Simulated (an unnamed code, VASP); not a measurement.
**One calculation of Be2Cl3, two programs**

```
Be Cl
1.0
     3.10679    1.79371    5.65482
    -3.10679    1.79371    5.65482
     0.00000   -3.58741    5.65482
Be Cl
4 6
Direct
  0.85218 0.85218 0.85218
  0.64782 0.64782 0.64782
  0.14782 0.14782 0.14782
  0.35218 0.35218 0.35218
  0.05625 0.44375 0.75000
  0.75000 0.05625 0.44375
  0.44375 0.75000 0.05625
  0.94375 0.55625 0.25000
  0.25000 0.94375 0.55625
  0.55625 0.25000 0.94375
```

Alike in both runs: task relaxation of cell and atoms; functional PBE; k mesh 3 × 3 × 3; occupations gaussian, width 0.1 eV; no spin polarisation.

```csv
,VASP,unnamed code
version,VASP 6.6.1,unnamed code
potentials or method,"VASP PAW PBE potentials, release 64 (Be, Cl), cutoff 600 eV","scalar-relativistic, plane waves, PAW"
valence electrons in the cell,50,50
```

The unnamed code gave:

- gap on the k mesh at the Fermi level, each at its own relaxed structure (eV): none
- relaxed volume (Å³/atom): 21.43
- relaxed cell length with the largest relative difference (Å): 7.764

Estimate VASP's values.

gap on the k mesh at the Fermi level, each at its own relaxed structure (eV): none; relaxed volume (Å³/atom): 26.02; relaxed cell length with the largest relative difference (Å): 9.144.

A gap of «none» marks a metal or a gap that the smearing closes. One of these differences is far larger than is usual between the two programs; its cause wasn't traced.

The k mesh is coarse, so the values compare programs but aren't converged. Noted on VASP's run: the volume moved by over 15 %.

Cost of the runs:

- unnamed code: 30 s of wall time on 1 thread of an Intel Xeon 6975P-C (Granite Rapids), started by `dft run input.yaml --threads 1 --pin off --max-ram 2560MiB --backend cpu --events-out ev --progress --plain --runs-dir out`.

Each run was timed once on a shared host, so it is rough. The unnamed code's time covers its whole relaxation, of 16 steps. The unnamed code was a development build.
